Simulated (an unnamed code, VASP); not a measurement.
## GaAs: VASP beside the unnamed code

```
Ga As
1.0
     4.06599    0.00000    0.00000
     0.00000    5.75018    0.00000
     0.00000    0.00000   30.23097
Ga As
8 8
Direct
  0.00000 0.00000 0.26463
  0.50000 0.50000 0.33188
  0.00000 0.00000 0.39913
  0.50000 0.50000 0.46638
  0.00000 0.00000 0.53362
  0.50000 0.50000 0.60087
  0.00000 0.00000 0.66812
  0.50000 0.50000 0.73537
  0.00000 0.25000 0.33188
  0.50000 0.75000 0.26463
  0.00000 0.25000 0.46638
  0.50000 0.75000 0.39913
  0.00000 0.25000 0.60087
  0.50000 0.75000 0.53362
  0.00000 0.25000 0.73537
  0.50000 0.75000 0.66812
```

Alike in both runs: task single point; functional LDA; k mesh 8 × 6 × 1; occupations fermi-dirac, width 0.05 eV; no spin polarisation.

|  | VASP | unnamed code |
| --- | --- | --- |
| version | VASP 6.6.1 | unnamed code |
| potentials or method | VASP PAW LDA potentials, release 64 (Ga_d, As), cutoff 520 eV | all-electron LAPW, scalar-relativistic |

```csv
,VASP,unnamed code,unnamed code less VASP
gap on the k mesh at the Fermi level (eV),0.30,0.29,-0.002
least direct gap on the mesh (eV),0.30,0.29,-0.003
rms of the force components (eV/Å),0.470,0.472,+0.0023
```

LDA's correlation is that of Perdew and Zunger in VASP and of Perdew and Wang (1992) in the unnamed code. The unnamed code ran all-electron here, and VASP with PAW potentials.

Run times:

- unnamed code: 5.2 min of wall time on 8 threads of an Intel Xeon Platinum 8375C (Ice Lake), started by `dft run input.yaml --threads 8 --pin off --max-ram 26624MiB --backend cpu --events-out ev --progress --plain --runs-dir out`.

Each time is that of a single run on a shared host, so it is rough. A time includes anything else that the run computed. The unnamed code was a development build.
